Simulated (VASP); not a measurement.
Runs of VASP 6.6.1 on SiO3. The structure is that of space group Pm-3m (No. 221), or close to it. The cells are those of the table. 

```tsv
task	cell	k mesh	smearing	gap on the mesh (eV)	pressure (GPa)
single point	a = 3.475, b = 3.475, c = 3.466 Å, 4 atoms	6 × 6 × 4	gaussian 0.2 eV	none	-0.5
single point	a = 3.475 Å, 4 atoms	5 × 5 × 5	gaussian 0.2 eV	none	(a)
single point	a = 3.470 Å, 4 atoms	6 × 6 × 6	gaussian 0.1 eV	none	0.0
single point	a = 3.208 Å, 4 atoms	6 × 6 × 6	gaussian 0.2 eV	none	-0.1
relaxation of cell and atoms	relaxed from a = 3.593 Å, 4 atoms	5 × 5 × 5	gaussian 0.2 eV	none	-0.7
```

Alike in all rows: level PBE; potentials or basis VASP PAW PBE potentials, release 64 (Si, O); no spin polarisation; cutoff (eV) 600.

**Question.** Fill in the values left out.

**Answer.** (a) -0.3.

Caveats: some runs use coarse meshes.

A gap of «none» marks levels without a gap at the run's occupations.

Wall-clock times with 4 atoms in the input: PBE single point (4 runs), 4.8 to 12 s each; PBE cell relaxation, 14 s. They ran on one MPI rank of Intel Xeon 6975P-C (Granite Rapids). The times give a sense of scale, and aren't a controlled comparison. The hosts were shared with other jobs.
